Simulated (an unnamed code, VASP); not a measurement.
# One calculation of Ag, two programs

The input INCAR:

```
SYSTEM = Ag
ALGO = Normal ; EDIFF = 1E-6
ENCUT = 520 ; ISIF = 2
ISMEAR = -1 ; LASPH = .True.
LCHARG = .False. ; LREAL = .False.
LWAVE = .False. ; NBANDS = 12
NELM = 100 ; PREC = Accurate
SIGMA = 0.1
```

File KPOINTS:

```
k-points
0
Gamma
  13 13 13
  0 0 0
```

File POSCAR:

```
Ag
1.0
    0.0000000000      1.9996579419      1.9996579419
    1.9996579419      0.0000000000      1.9996579419
    1.9996579419      1.9996579419      0.0000000000
Ag
1
Direct
    0.0000000000      0.0000000000      0.0000000000
```

Input for the unnamed code:

```yaml
crystal:
  lattice:
    - [0.0, 1.9996579419, 1.9996579419]
    - [1.9996579419, 0.0, 1.9996579419]
    - [1.9996579419, 1.9996579419, 0.0]
  atoms:
    - { symbol: Ag, position: [0.0, 0.0, 0.0] }
hamiltonian:
  xc: lda
  pseudopotentials:
    kind: paw
    paw:
      Ag: "pseudopotentials/Ag.paw"
basis:
  ecutwfc: 600
  fft_grid_basis: typed
kpoints:
  mp_grid: { grid: [13, 13, 13], shift: [0, 0, 0] }
magnetization:
  spin_polarized: false
scf:
  occupations: { method: fermi_dirac, width: 0.1 }
  lower_state_search: "off"
output:
  stress: true
```

Alike in both runs: task single point; functional LDA; k mesh 13 × 13 × 13; occupations fermi-dirac, width 0.1 eV; no spin polarisation.

```csv
,VASP,unnamed code
version,VASP 6.6.1,unnamed code
potentials or method,"VASP PAW LDA potentials, release 64 (Ag), cutoff 520 eV","plane waves (600 eV) with PAW, scalar-relativistic"
valence electrons in the cell,11,19
```

|  | VASP | unnamed code | unnamed code less VASP |
| --- | --- | --- | --- |
| pressure (GPa) | 0.2 | 0.0 | -0.14 |

LDA's correlation is that of Perdew and Zunger in VASP and of Perdew and Wang (1992) in the unnamed code. VASP's potentials hold 11 valence electrons a cell and the unnamed code's 19, so a difference there can come from the potentials and not from the codes.

Time and hardware:

- unnamed code: 0.72 s of wall time on 2 threads of an Intel Xeon 6975P-C (Granite Rapids), started by `dft run input.yaml --threads 2 --pin off --max-ram 5120MiB --backend cpu --events-out ev --progress --plain --runs-dir out`.

Each time is that of a single run on a host shared with other jobs, which can slow it. A run may also have computed things that aren't shown. The unnamed code was a development build. These times show the scale of the cost.
